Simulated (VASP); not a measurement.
Runs of VASP 6.6.1 on Au. The structure is that of space group Fm-3m (No. 225), or close to it. The cells are those of the table. 

```tsv
task	cell	gap on the mesh (eV)	pressure (GPa)
single point	a = 2.763 Å, angles 60.0°, 1 atom	none	(a)
single point	a = 2.823 Å, angles 60.0°, 1 atom	none	20.6
relaxation of cell and atoms	relaxed to 20 GPa from a = 2.878 Å, angles 60.0°, 1 atom	none	19.8
relaxation of cell and atoms	relaxed to 40 GPa from a = 2.878 Å, angles 60.0°, 1 atom	none	40.1
relaxation of cell and atoms	relaxed to 60 GPa from a = 2.878 Å, angles 60.0°, 1 atom	none	60.0
relaxation of cell and atoms	relaxed from a = 2.878 Å, angles 60.0°, 1 atom	none	-0.1
```

Alike in all rows: level r2SCAN; potentials or basis VASP PAW PBE potentials, release 64 (Au); no spin polarisation; k mesh 9 × 9 × 9; cutoff (eV) 550; smearing fermi-dirac 0.1 eV.

Problem. Fill in the values left out.

Solution. (a) 41.0.

Caveats: the PAW data sets were made with another functional, which shifts forces and pressure a little; spin-orbit coupling is left out, which moves the levels of the heavy elements; the cell is relaxed towards a set pressure, so the run minimises the enthalpy, not the energy (at least some runs); the cell stands under pressure (at least some runs).

A k mesh can miss the band edges, and the runs leave out spin-orbit coupling on Au.

A gap of «none» marks levels without a gap at the run's occupations.

Wall times: r2SCAN single point (2 runs), 30 to 31 s each; r2SCAN cell relaxation (4 runs), 1.8 to 3.7 min each. They ran on one MPI rank of Intel Xeon 8481C. Launch command: `mpirun -np 1 vasp_std > vasp.out`. Each time covers all that its run computed. The hosts were shared with other jobs, which can slow a run.
